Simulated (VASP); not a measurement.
# Hg (P6_3/mmc) in VASP: further runs

The runs below take Hg through single point, relaxation of cell and atoms, with PBEsol.

All numbers are computed with VASP 6.6.1; they aren't measurements. Logs are shortened: lines on timing, memory, paths and dates and some standing lists are left out, and cuts for length are marked.

## (1) The cell of the first run

Symmetry: P6_3/mmc, No. 194, hexagonal system. Conventional cell: a = 2.776 Å, b = 2.776 Å, c = 5.289 Å, α = 90.00°, β = 90.00°, γ = 120.00°. Hg (site symmetry -6m2) has 12 Hg at 2.78 to 3.09 Å within 3.7 Å.

## (2) Single point, PBEsol

INCAR reads:

```
PREC = Accurate
ENCUT = 500
EDIFF = 1E-6
ISMEAR = 0
SIGMA = 0.1
LREAL = False
LASPH = True
NELM = 120
ALGO = Normal
ISIF = 2
LWAVE = False
LCHARG = False
GGA = PS
NBANDS = 19
GGA_COMPAT = False
```

KPOINTS reads:

```
regular mesh
0
Gamma
  6 6 4
```

POSCAR reads:

```
Hg
1.0
    2.7757455596      0.0000000000      0.0000000000
   -1.3878727798      2.4038661691      0.0000000000
    0.0000000000      0.0000000000      5.2892916390
Hg
2
Direct
    0.3333333333      0.6666666667      0.2500000000
    0.6666666667      0.3333333333      0.7500000000
```

Potentials or basis: VASP PAW PBE potentials, release 64 (Hg).

On the command line:

```
$ cat potpaw_PBE.64/Hg/POTCAR > POTCAR
$ mpirun -np 1 vasp_std > vasp.out
```

OUTCAR:

```text
PREC = Accurate
   ENCUT = 500
   EDIFF = 1E-6
   ISMEAR = 0
   LREAL = False
   LASPH = True
   NELM = 120
   ISIF = 2
   GGA = PS

 ion  position               nearest neighbor table
   1  0.333  0.667  0.250-   2 3.09   2 3.09   2 3.09   2 3.09   2 3.09   2 3.09
   2  0.667  0.333  0.750-   1 3.09   1 3.09   1 3.09   1 3.09   1 3.09   1 3.09

  LATTYP: Found a hexagonal cell.
 ALAT       =     2.7757455596
 C/A-ratio  =     1.9055390797

  Lattice vectors:

 A1 = (   2.7757455596,   0.0000000000,   0.0000000000)
 A2 = (  -1.3878727798,   2.4038661691,   0.0000000000)
 A3 = (   0.0000000000,   0.0000000000,   5.2892916390)

Analysis of symmetry for initial positions (statically):
=====================================================================
 Subroutine PRICEL returns:
 Original cell was already a primitive cell.

 Routine SETGRP: Setting up the symmetry group for a
 hexagonal supercell.

 Subroutine GETGRP returns: Found 24 space group operations
 (whereof 12 operations were pure point group operations)
 out of a pool of 24 trial point group operations.

The static configuration has the point symmetry D_3d.
 The point group associated with its full space group is D_6h.

Analysis of symmetry for dynamics (positions and initial velocities):
=====================================================================
 Subroutine PRICEL returns:
 Original cell was already a primitive cell.

 Routine SETGRP: Setting up the symmetry group for a
 hexagonal supercell.

 Subroutine GETGRP returns: Found 24 space group operations
 (whereof 12 operations were pure point group operations)
 out of a pool of 24 trial point group operations.

The dynamic configuration has the point symmetry D_3d.
 The point group associated with its full space group is D_6h.

 Subroutine INISYM returns: Found 24 space group operations
 (whereof 12 operations are pure point group operations),
 and found     1 'primitive' translations

----------------------------------------------------------------------------------------

                                     Primitive cell

  volume of cell :      35.2929

  direct lattice vectors                    reciprocal lattice vectors
[... 76 lines left out ...]
   ICHARG =      2    charge: 1-file 2-atom 10-const
   ISPIN  =      1    spin polarized calculation?
   LNONCOLLINEAR =      F non collinear calculations
   LSORBIT =      F    spin-orbit coupling
   LASPH  =      T    aspherical Exc in radial PAW
   ENCUT  =  500.0 eV  36.75 Ry    6.06 a.u.   5.06  5.06  9.64*2*pi/ulx,y,z
   NELM   =    120;   NELMIN=  2; NELMDL= -5     # of ELM steps
   EDIFF  = 0.1E-05   stopping-criterion for ELM
   LREAL  =      F    real-space projection
   EDIFFG = 0.1E-04   stopping-criterion for IOM
   NSW    =      0    number of steps for IOM
   IBRION =     -1    ionic relax: 0-MD 1-quasi-New 2-CG
   NFREE  =      0    steps in history (QN), initial steepest desc. (CG)
   ISIF   =      2    stress and relaxation
   ISYM   =      2    0-nonsym 1-usesym 2-fastsym
   POTIM  = 0.5000    time-step for ionic-motion
   TEBEG  =    0.0;   TEEND  =   0.0 temperature during run
   PSTRESS=    0.0 pullay stress
   NELECT =      24.0000    total number of electrons
   NUPDOWN=      -1.0000    fix difference up-down
   EMIN   =  10.00;   EMAX   =-10.00  energy-range for DOS
   EFERMI =   0.00;   METHOD = LEGACY
   ISMEAR =     0;   SIGMA  =   0.10  broadening in eV -4-tet -1-fermi 0-gaus
   EFERMI_NEDOS =   21; number of points for ismear=-14 and -15
   IALGO  =     38    algorithm
   IMIX   =      4    mixing-type and parameters
     AMIX     =   0.40;   BMIX     =  1.00
     AMIX_MAG =   1.60;   BMIX_MAG =  1.00
  volume/ion in A,a.u.               =      17.65       119.08
  Fermi-wavevector in a.u.,A,eV,Ry     =   1.439625  2.720497 28.198355  2.072521
  Thomas-Fermi vector in A             =   2.558460
   LORBIT       =      0    0 simple, 1 ext, 2 COOP (PROOUT), +10 PAW based schemes
   GGA     = PS    functional components
   LHFCALC =     F    Hartree Fock is set to
   AEXX    =    0.0000 exact exchange contribution
   IVDW    =     0    specifies the selected vdW correction
   LEPSILON=     F    determine dielectric tensor
   LRPA    =     F    only Hartree local field effects (RPA)
 non-spin polarized calculation
 Gauss-broadening in eV      SIGMA  =   0.10
  energy-cutoff  :      500.00
  volume of cell :       35.29
 maximum number of plane-waves:       912
   NGX = 11   NGY = 11   NGZ = 19

 number of electron      23.9999998 magnetization

 Free energy of the ion-electron system (eV)
  ---------------------------------------------------
  ext. energy  EPLUGINS =         0.00000000
  ---------------------------------------------------
  free energy    TOTEN  =        -0.20523948 eV

  energy without entropy =       -0.20317304  energy(sigma->0) =       -0.20420626

 E-fermi :   6.0703     XC(G=0): -12.6863

 val. band max:        5.9281938476   @ k =   0.1667   0.1667   0.0000
 cond. band min:       6.1307887953   @ k =   0.5000   0.0000   0.5000
 fundamental gap:      0.2025949478
 Fermi energy:         6.0703401848

 k-point     1 :       0.0000    0.0000    0.0000
  band No.  band energies     occupation
      1      -6.6359      2.00000
      2      -5.2995      2.00000
      3      -3.5301      2.00000
      4      -2.9159      2.00000
      5      -2.9159      2.00000
      6      -2.7869      2.00000
[... 439 lines left out ...]
      6      -2.7713      2.00000
[... 11 lines left out ...]
     18      17.3697      0.00000
     19      19.8790      0.00000

------------------------ aborting loop because EDIFF is reached ----------------------------------------

  FORCE on cell =-STRESS in cart. coord.  units (eV):
  Direction    XX          YY          ZZ          XY          YZ          ZX
  --------------------------------------------------------------------------------------
  -------------------------------------------------------------------------------------
  Total        8.4776348      8.4776348      5.2486765      0.0000000     -0.0000000      0.0000000
  in kB      384.8556203    384.8556203    238.2719574      0.0000000     -0.0000000      0.0000000
  external PRESSURE =     335.9943993 kB  Pullay stress =       0.0000000 kB

 VOLUME and BASIS-vectors are now :
 -----------------------------------------------------------------------------
  energy-cutoff  :      500.00
  volume of cell :       35.29
      direct lattice vectors                 reciprocal lattice vectors
     2.775745560  0.000000000  0.000000000     0.360263568  0.207998268  0.000000000
    -1.387872780  2.403866169  0.000000000     0.000000000  0.415996536  0.000000000
     0.000000000  0.000000000  5.289291639     0.000000000  0.000000000  0.189061233

 POSITION                                       TOTAL-FORCE (eV/Angst)
 -----------------------------------------------------------------------------------
     -0.00000      1.60258      1.32232        -0.000000      0.000000      0.000000
      1.38787      0.80129      3.96697         0.000000      0.000000      0.000000
 -----------------------------------------------------------------------------------
    total drift:                               -0.000000      0.000000     -0.000000

  FREE ENERGIE OF THE ION-ELECTRON SYSTEM (eV)
  ---------------------------------------------------
  free  energy   TOTEN  =        -0.2052394792 eV

  energy  without entropy=       -0.2031730394  energy(sigma->0) =       -0.20420626
```

stdout:

```text
POSCAR found type information on POSCAR Hg
 POSCAR found :  1 types and       2 ions
 scaLAPACK will be used
 -----------------------------------------------------------------------------
|                                                                             |
|                                                                             |
|     You enforced a specific xc type in the INCAR file but a different       |
|     I HOPE YOU KNOW WHAT YOU ARE DOING!                                     |
|                                                                             |
 -----------------------------------------------------------------------------

 LDA part: xc-table for (Slater+PW92), standard interpolation
 POSCAR, INCAR and KPOINTS ok, starting setup
 FFT: planning ... GRIDC
 FFT: planning ... GRID_SOFT
 FFT: planning ... GRID
 WAVECAR not read
 entering main loop
```

Wall time 18 s (1 thread of Intel Xeon 8259CL, shared host); peak memory 0.15 GiB.

What came out:

```
Free energy            : -0.2052 eV
Pressure               : 33.6 GPa
Band gap on the k mesh : zero (bands 12 and 13 overlap by 4.04 eV)
```

Stress tensor (GPa, compression positive):
```
38.49  0.00  0.00
 0.00 38.49  0.00
 0.00  0.00 23.83
```

Caveat: the k points lie up to 0.44 Å⁻¹ apart, too coarse for converged energies and pressures of a metal; the PAW data sets were made with another functional, which shifts forces and pressure a little; spin-orbit coupling is left out, which moves the levels of the heavy elements.

## (3) Single point, PBEsol

This run uses another cell than the first one, of 23.02 Å³/atom.

INCAR reads:

```
SYSTEM = Hg
PREC = Accurate ; ENCUT = 500
EDIFF = 1E-6 ; ISMEAR = 0
SIGMA = 0.1 ; LREAL = .False.
LASPH = .True. ; NELM = 120
ALGO = Normal ; ISIF = 2
LWAVE = .False. ; LCHARG = .False.
GGA = PS ; NBANDS = 19
GGA_COMPAT = .False.
```

KPOINTS reads:

```
Automatic mesh
0
Gamma
  12 12 4
  0 0 0
```

POSCAR reads:

```
Hg
1.0
    3.0999515432      0.0000000000      0.0000000000
   -1.5499757716      2.6846367869      0.0000000000
    0.0000000000      0.0000000000      5.5330120765
Hg
2
Direct
    0.3333333333      0.6666666667      0.2500000000
    0.6666666667      0.3333333333      0.7500000000
```

Potentials or basis: VASP PAW PBE potentials, release 64 (Hg).

On the command line:

```
$ cat potpaw_PBE.64/Hg/POTCAR > POTCAR
$ mpirun -np 1 vasp_std > vasp.out
```

Wall time 48 s (1 thread of Intel Xeon 8259CL, shared host); peak memory 0.18 GiB.

Results (log left out):

| Property | Result |
| --- | --- |
| Free energy | -1.0816 eV |
| Pressure | 0.8 GPa |
| Band gap on the k mesh | zero (bands 12 and 13 overlap by 2.33 eV) |

Stress tensor (GPa, compression positive):
```
0.87 0.00 0.00
0.00 0.87 0.00
0.00 0.00 0.53
```

Levels at points of the mesh, in eV from the Fermi level:
| k point | band 9 | band 10 | band 11 | band 12 | band 13 | band 14 | band 15 | band 16 |
| --- | --- | --- | --- | --- | --- | --- | --- | --- |
| (0.00, 0.00, 0.00) | -6.34 | -5.85 | -5.85 | -2.41 | -2.08 | 12.12 | 13.78 | 14.20 |
| (0.50, 0.00, 0.00) | -5.59 | -5.54 | -1.94 | -1.86 | 2.34 | 2.35 | 3.92 | 6.96 |
| (0.00, 0.00, 0.50) | -6.05 | -6.05 | -6.05 | -6.05 | 5.17 | 5.17 | 14.07 | 14.07 |
| (0.50, 0.00, 0.50) | -5.56 | -5.56 | -1.07 | -1.07 | -0.24 | -0.24 | 8.88 | 8.88 |

Caveat: the PAW data sets were made with another functional, which shifts forces and pressure a little; spin-orbit coupling is left out, which moves the levels of the heavy elements.

## (4) Relaxation of cell and atoms, PBEsol

INCAR reads:

```
PREC = Accurate
ENCUT = 500
EDIFF = 1E-7
ISMEAR = 0
SIGMA = 0.1
LREAL = False
LASPH = True
NELM = 120
ALGO = Normal
ISIF = 3
LWAVE = False
LCHARG = False
GGA = PS
IBRION = 2
NSW = 80
EDIFFG = -0.05
GGA_COMPAT = False
NELMIN = 4
```

KPOINTS reads:

```
Automatic mesh
0
Gamma
  12 12 4
```

POSCAR reads:

```
Hg
1.0
    2.7757455596      0.0000000000      0.0000000000
   -1.3878727798      2.4038661691      0.0000000000
    0.0000000000      0.0000000000      5.2892916390
Hg
2
Direct
    0.3333333333      0.6666666667      0.2500000000
    0.6666666667      0.3333333333      0.7500000000
```

Potentials or basis: VASP PAW PBE potentials, release 64 (Hg).

On the command line:

```
$ cat potpaw_PBE.64/Hg/POTCAR > POTCAR
$ mpirun -np 1 vasp_std > vasp.out
```

OUTCAR:

```text
PREC = Accurate
   ENCUT = 500
   EDIFF = 1E-7
   ISMEAR = 0
   LREAL = False
   LASPH = True
   NELM = 120
   ISIF = 3
   GGA = PS
   IBRION = 2
   NSW = 80
   EDIFFG = -0.05
   NELMIN = 4

 ion  position               nearest neighbor table
   1  0.333  0.667  0.250-   2 3.09   2 3.09   2 3.09   2 3.09   2 3.09   2 3.09
   2  0.667  0.333  0.750-   1 3.09   1 3.09   1 3.09   1 3.09   1 3.09   1 3.09

  LATTYP: Found a hexagonal cell.
 ALAT       =     2.7757455596
 C/A-ratio  =     1.9055390797

  Lattice vectors:

 A1 = (   2.7757455596,   0.0000000000,   0.0000000000)
 A2 = (  -1.3878727798,   2.4038661691,   0.0000000000)
 A3 = (   0.0000000000,   0.0000000000,   5.2892916390)

Analysis of symmetry for initial positions (statically):
=====================================================================
 Subroutine PRICEL returns:
 Original cell was already a primitive cell.

 Routine SETGRP: Setting up the symmetry group for a
 hexagonal supercell.

 Subroutine GETGRP returns: Found 24 space group operations
 (whereof 12 operations were pure point group operations)
 out of a pool of 24 trial point group operations.

The static configuration has the point symmetry D_3d.
[... 264 lines left out ...]
  FREE ENERGIE OF THE ION-ELECTRON SYSTEM (eV)
  ---------------------------------------------------
  free  energy   TOTEN  =        -1.0770383972 eV

  energy  without entropy=       -1.0726596080  energy(sigma->0) =       -1.07484900

[... ionic steps 4 to 9 ...]

--------------------------------------- Ionic step       10  -------------------------------------------

 number of electron      23.9999999 magnetization

------------------------ aborting loop because EDIFF is reached ----------------------------------------
[... 67 lines left out ...]
--------------------------------------- Ionic step       12  -------------------------------------------

 number of electron      24.0000001 magnetization

 Free energy of the ion-electron system (eV)
  ---------------------------------------------------
  ext. energy  EPLUGINS =         0.00000000
  ---------------------------------------------------
  free energy    TOTEN  =        -1.08497824 eV

  energy without entropy =       -1.08163430  energy(sigma->0) =       -1.08330627

 E-fermi :   2.2838     XC(G=0): -10.9837

 val. band max:        2.2299923606   @ k =   0.3333   0.2500   0.2500
 cond. band min:       2.3270432138   @ k =   0.3333   0.3333   0.5000
 fundamental gap:      0.0970508533
 Fermi energy:         2.2838200009

 k-point     1 :       0.0000    0.0000    0.0000
  band No.  band energies     occupation
      1      -6.5538      2.00000
      2      -5.5712      2.00000
      3      -4.6338      2.00000
      4      -4.4313      2.00000
      5      -4.4313      2.00000
      6      -4.3273      2.00000
[... 433 lines left out ...]
      3      -4.7754      2.00000
      4      -4.6284      2.00000
      5      -4.1408      2.00000
      6      -4.0744      2.00000
[... 8 lines left out ...]
     15       8.2443      0.00000
     16      11.4768      0.00000

 [... further k-points ...]
[... 5 lines left out ...]
  --------------------------------------------------------------------------------------
  -------------------------------------------------------------------------------------
  Total        0.0256130      0.0256130      0.0044612     -0.0000000      0.0000000      0.0000000
  in kB        0.8591727      0.8591727      0.1496470     -0.0000000      0.0000000      0.0000000
  external PRESSURE =       0.6226641 kB  Pullay stress =       0.0000000 kB
[... 17 lines left out ...]
  FREE ENERGIE OF THE ION-ELECTRON SYSTEM (eV)
  ---------------------------------------------------
  free  energy   TOTEN  =        -1.0849782400 eV

  energy  without entropy=       -1.0816343046  energy(sigma->0) =       -1.08330627

 reached required accuracy - stopping structural energy minimisation
```

OSZICAR:

```text
N       E                     dE             d eps       ncg     rms          rms(c)
DAV:   1     0.176787838363E+03    0.17679E+03   -0.13051E+04  1824   0.149E+03
[... 119 lines left out ...]
DAV:   3    -0.108721529563E+01    0.87140E-02   -0.15835E-02  2048   0.126E+00    0.549E-01
DAV:   4    -0.108496780985E+01    0.22475E-02   -0.33272E-03  1872   0.565E-01    0.589E-02
DAV:   5    -0.108497452945E+01   -0.67196E-05   -0.40922E-04  1968   0.229E-01    0.436E-02
DAV:   6    -0.108497826812E+01   -0.37387E-05   -0.50830E-06  1936   0.185E-02    0.180E-02
DAV:   7    -0.108497801054E+01    0.25757E-06   -0.41268E-06  1992   0.235E-02    0.452E-03
DAV:   8    -0.108497823908E+01   -0.22854E-06   -0.69485E-08  1048   0.231E-03    0.730E-04
DAV:   9    -0.108497823998E+01   -0.90313E-09   -0.15903E-08   912   0.156E-03
  12 F= -.10849782E+01 E0= -.10833063E+01  d E =-.330535E-02
```

CONTCAR:

```text
Hg
   1.00000000000000
     3.1678698332419026    0.0000000000000000    0.0000000000000000
    -1.5839349166209513    2.7434557515340909   -0.0000000000000000
     0.0000000000000000    0.0000000000000001    5.4957337965758413
  Hg
     2
Direct
     0.3333333332999970    0.6666666667000030    0.2500000000000000
     0.6666666667000030    0.3333333332999970    0.7500000000000000

  0.00000000E+00  0.00000000E+00  0.00000000E+00
  0.00000000E+00  0.00000000E+00  0.00000000E+00
```

Run time: 4.8 min. Hardware: 1 thread of Intel Xeon 8259CL, shared host; peak memory 0.17 GiB.

Results:

* Free energy: -1.0850 eV
* Relaxed volume: 23.88 Å³/atom
* Relaxed cell: a = 3.168 Å, b = 3.168 Å, c = 5.496 Å, α = 90.00°, β = 90.00°, γ = 120.00°
* Space group after relaxing (to 0.1 Å): P6_3/mmc (No. 194)
* Energy gained by relaxing: 434.7 meV/atom
* Ionic steps: 12
* Pressure after relaxing: 0.1 GPa
* Band gap on the k mesh: zero (bands 12 and 13 overlap by 1.95 eV)

Step by step:
```tsv
step	energy change (eV)	largest force (eV/Å)	pressure (GPa)	volume (Å³)
1	0.0000	0.0000	33.11	35.29
2	-0.7516	0.0000	-2.96	57.29
3	-0.8614	0.0000	0.22	46.76
4	-0.8617	0.0000	-0.32	47.67
5	-0.8619	0.0000	-0.17	47.37
6	-0.8619	0.0000	-0.01	47.10
7	-0.8638	0.0000	0.09	46.99
8	-0.8659	0.0000	0.44	46.73
9	-0.8660	0.0000	0.55	46.66
10	-0.8681	0.0000	0.38	47.20
11	-0.8678	0.0000	-0.49	48.53
12	-0.8693	0.0000	0.06	47.76
```

Final structure:
```
Hg
1.0
     3.16787    0.00000    0.00000
    -1.58393    2.74346    0.00000
     0.00000    0.00000    5.49573
Hg
2
Direct
  0.33333 0.66667 0.25000
  0.66667 0.33333 0.75000
```

Caveat: the volume moved by over 15 % at a fixed basis, so the end points are rough; the PAW data sets were made with another functional, which shifts forces and pressure a little; spin-orbit coupling is left out, which moves the levels of the heavy elements. Zero-point motion and thermal expansion aren't in these numbers.

## (5) The runs side by side

| task | cell | k mesh | gap on the mesh (eV) | pressure (GPa) |
| --- | --- | --- | --- | --- |
| single point | a = 2.776, b = 2.776, c = 5.289 Å, angles 90.0, 90.0, 120.0°, 2 atoms | 6 × 6 × 4 | none | 33.6 |
| single point | a = 3.100, b = 3.100, c = 5.533 Å, angles 90.0, 90.0, 120.0°, 2 atoms | 12 × 12 × 4 | none | 0.8 |
| relaxation of cell and atoms | relaxed from a = 2.776, b = 2.776, c = 5.289 Å, angles 90.0, 90.0, 120.0°, 2 atoms | 12 × 12 × 4 | none | 0.1 |

Alike in all rows: level PBEsol; potentials or basis VASP PAW PBE potentials, release 64 (Hg); no spin polarisation; cutoff (eV) 500; smearing gaussian 0.1 eV.

Caveats: some runs use coarse meshes; the PAW data sets were made with another functional, which shifts forces and pressure a little; spin-orbit coupling is left out, which moves the levels of the heavy elements; the volume moved by over 15 % at a fixed basis, so the end points are rough (at least some runs).

Absolute energies hang on the potentials; compare differences alone.
